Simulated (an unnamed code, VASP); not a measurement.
Ba2ReTe4: VASP beside the unnamed code

```
Ba Re Te
1.0
     6.61155    0.00000    0.00000
    -3.30577    5.72577    0.00000
     0.00000    0.00000    5.97074
Ba Re Te
2 1 4
Direct
  0.33333 0.66667 0.50000
  0.66667 0.33333 0.50000
  0.00000 0.00000 0.50000
  0.50000 0.00000 0.00000
  0.00000 0.50000 0.00000
  0.50000 0.50000 0.00000
  0.00000 0.00000 0.00000
```

Alike in both runs: task relaxation of cell and atoms; functional PBE; k mesh 3 × 3 × 4; occupations gaussian, width 0.1 eV; no spin polarisation.

|  | VASP | unnamed code |
| --- | --- | --- |
| version | VASP 6.6.1 | unnamed code |
| potentials or method | VASP PAW PBE potentials, release 64 (Ba_sv, Re, Te), cutoff 600 eV | scalar-relativistic, plane waves, PAW |
| valence electrons in the cell | 51 | 99 |

```tsv
	VASP	unnamed code	unnamed code less VASP
gap on the k mesh at the Fermi level, each at its own relaxed structure (eV)	none	none	-
relaxed volume (Å³/atom)	37.36	36.31	-1.054
relaxed cell length with the largest relative difference (Å)	7.679	7.562	-0.1167
```

A gap of «none» marks a metal or a gap that the smearing closes. VASP's potentials hold 51 valence electrons a cell and the unnamed code's 99, so a difference there can come from the potentials and not from the codes.

The k mesh is coarse, so the values compare programs but aren't converged. Neither program's run includes spin-orbit coupling. Noted on VASP's run: the volume moved by over 15 %.

How long it took:

|  | VASP | unnamed code |
| --- | --- | --- |
| wall time | not given | 70 s |
| run on | 1 core | 1 thread |
| processor | Intel Xeon Platinum 8488C (Sapphire Rapids) | Intel Xeon at 2.7 GHz |
| launch command | `mpirun -np 1 vasp_std > vasp.out` | `dft run input.yaml --threads 1 --pin off --max-ram 2560MiB --backend cpu --events-out ev --progress --plain --runs-dir out` |

Each time is that of a single run on a shared host, so it is rough. The unnamed code's time covers its whole relaxation, of 8 steps. The unnamed code was a development build. These times show the scale of the cost.
